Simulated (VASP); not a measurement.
Set up this calculation in VASP 6.6.1, as the native input.

```
Task                   : single point
Functional             : PBEsol
Potentials or basis    : VASP PAW PBE potentials, release 64 (Cr_pv)
Cutoff                 : 500 eV
k mesh                 : 10 × 10 × 10
Occupations            : gaussian, width 0.1 eV
Spin                   : no spin polarisation
Dipole correction      : no
Further INCAR settings : ALGO = Normal; EDIFF = 1e-06; NBANDS = 12
```

The structure of Cr lies in POSCAR:

```
Cr
1.0
    0.0000000000      1.7890535135      1.7890535135
    1.7890535135      0.0000000000      1.7890535135
    1.7890535135      1.7890535135      0.0000000000
Cr
1
Direct
    0.0000000000      0.0000000000      0.0000000000
```

One way to write it, as run:

INCAR

```
SYSTEM = Cr
ALGO = Normal ; EDIFF = 1E-6
ENCUT = 500 ; GGA = PS
GGA_COMPAT = .FALSE. ; ISIF = 2
ISMEAR = 0 ; LASPH = .TRUE.
LCHARG = .TRUE. ; LELF = .TRUE.
LREAL = .FALSE. ; LVHAR = .TRUE.
LWAVE = .FALSE. ; NBANDS = 12
NELM = 120 ; PREC = Accurate
SIGMA = 0.1
```

KPOINTS

```
k-points
0
G
  10 10 10
  0 0 0
```

Potentials or basis: VASP PAW PBE potentials, release 64 (Cr_pv).

The run is started by

```console
$ cat potpaw_PBE.64/Cr_pv/POTCAR > POTCAR
$ mpirun -np 1 vasp_std > vasp.out
```

It gave:

* Pressure: -0.6 GPa
* Band gap on the k mesh: zero (band 6 reaches 13.30 eV, above the bottom of band 7 at 10.23 eV)

Caveat: the PAW data sets were made with another functional, which shifts forces and pressure a little; the run has no spin polarisation.

Wall time 10 s on 1 thread of Intel Xeon 8259CL (shared host), peak memory 0.12 GiB.
